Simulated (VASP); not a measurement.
Write the native input for VASP 6.6.1 that does the following.

```
Task                   : single point
Functional             : r2SCAN
Potentials or basis    : VASP PAW PBE potentials, release 64 (Pb_d, S)
Cutoff                 : 520 eV
k mesh                 : 2 × 2 × 2
Occupations            : fermi-dirac, width 0.02 eV
Spin                   : no spin polarisation
Dipole correction      : no
Further INCAR settings : LREAL = Auto; ALGO = Normal; EDIFF = 1e-06; NBANDS = 122
```

The system is PbS2.

```
CELL_PARAMETERS angstrom
0.00000 6.73041 6.73041
6.73041 0.00000 6.73041
6.73041 6.73041 0.00000
ATOMIC_POSITIONS crystal
Pb 0.00194 0.99764 0.00137
Pb 0.99724 0.99541 0.50089
Pb 0.99564 0.49897 0.00377
Pb 0.99508 0.50606 0.50405
Pb 0.49795 0.00665 0.99679
Pb 0.50519 0.99688 0.50338
Pb 0.49645 0.50208 0.99833
Pb 0.50264 0.49823 0.49672
S 0.15813 0.10467 0.11336
S 0.37458 0.37093 0.37770
S 0.14320 0.09595 0.61062
S 0.38848 0.37231 0.87469
S 0.13385 0.63543 0.12756
S 0.37957 0.87352 0.38517
S 0.11701 0.65586 0.60450
S 0.39050 0.86483 0.86456
S 0.63011 0.13958 0.13446
S 0.87158 0.37032 0.37041
S 0.59752 0.12887 0.63546
S 0.89196 0.35417 0.86113
S 0.61145 0.63146 0.11886
S 0.87057 0.88947 0.37450
S 0.61281 0.62602 0.62978
S 0.87964 0.87416 0.88298
```

One way to write it, as run:

POSCAR

```
PbS2
1.0
    0.0000000000      6.7304100760      6.7304100760
    6.7304100760      0.0000000000      6.7304100760
    6.7304100760      6.7304100760      0.0000000000
Pb S
8 16
Direct
    0.0019414122     -0.0023598116      0.0013708674
   -0.0027623131     -0.0045902849      0.5008888704
   -0.0043593183      0.4989661792      0.0037694583
   -0.0049236227      0.5060612892      0.5040472960
    0.4979484106      0.0066535322     -0.0032100570
    0.5051875683     -0.0031178635      0.5033824777
    0.4964490220      0.5020809225     -0.0016692148
    0.5026350492      0.4982305628      0.4967244139
    0.1581285520      0.1046683623      0.1133553515
    0.3745812620      0.3709340845      0.3776965254
    0.1431988525      0.0959513600      0.6106189599
    0.3884819009      0.3723069578      0.8746883821
    0.1338518738      0.6354277008      0.1275645897
    0.3795683281      0.8735150509      0.3851685812
    0.1170061692      0.6558632312      0.6044989019
    0.3904979742      0.8648283588      0.8645577958
    0.6301118286      0.1395836196      0.1344588205
    0.8715809934      0.3703210461      0.3704058849
    0.5975153006      0.1288726824      0.6354605368
    0.8919642239      0.3541747045      0.8611252412
    0.6114500385      0.6314598148      0.1188559822
    0.8705690937      0.8894723995      0.3744999148
    0.6128065680      0.6260180958      0.6297848797
    0.8796403834      0.8741638969      0.8829792588
```

INCAR.step1

```
SYSTEM = PbS2
PREC = Accurate
ENCUT = 520
ISMEAR = -1
SIGMA = 0.02
LREAL = Auto
LASPH = .True.
NELM = 100
NBANDS = 122
GGA = PE
ALGO = Normal
EDIFF = 1E-4
LWAVE = .True.
LCHARG = .False.
```

INCAR.step2

```
SYSTEM = PbS2
PREC = Accurate
ENCUT = 520
EDIFF = 1E-6
ISMEAR = -1
SIGMA = 0.02
LREAL = Auto
LASPH = .True.
NELM = 100
ALGO = Normal
ISIF = 2
LWAVE = .False.
LCHARG = .False.
METAGGA = R2SCAN
LMIXTAU = .True.
NBANDS = 122
ISTART = 1
```

KPOINTS

```
regular mesh
0
Gamma
  2 2 2
  0 0 0
```

Potentials or basis: VASP PAW PBE potentials, release 64 (Pb_d, S).

The run is started by

```bash
$ cat potpaw_PBE.64/Pb_d/POTCAR potpaw_PBE.64/S/POTCAR > POTCAR
$ cp INCAR.step1 INCAR
$ mpirun -np 1 vasp_std > vasp.out
$ cp INCAR.step2 INCAR
$ mpirun -np 1 vasp_std > vasp.out
```

Results of the run:

The pressure is -0.1 GPa. The largest force is 0.626 eV/Å and the band gap on the k mesh is zero (bands 104 and 105 overlap by 0.33 eV).

Caveat: the k points lie up to 0.40 Å⁻¹ apart; the structure was generated, so it needn't be the stable form of PbS2; semilocal functionals underestimate gaps, and a narrow one can read as zero; the PAW data sets were made with another functional, which shifts forces and pressure a little; spin-orbit coupling is left out, which moves the levels of the heavy elements.

Run time: 2.8 h on 1 thread of Oxide Virtual Turin-like Processor, with other jobs on the host, peak memory 1 GiB.
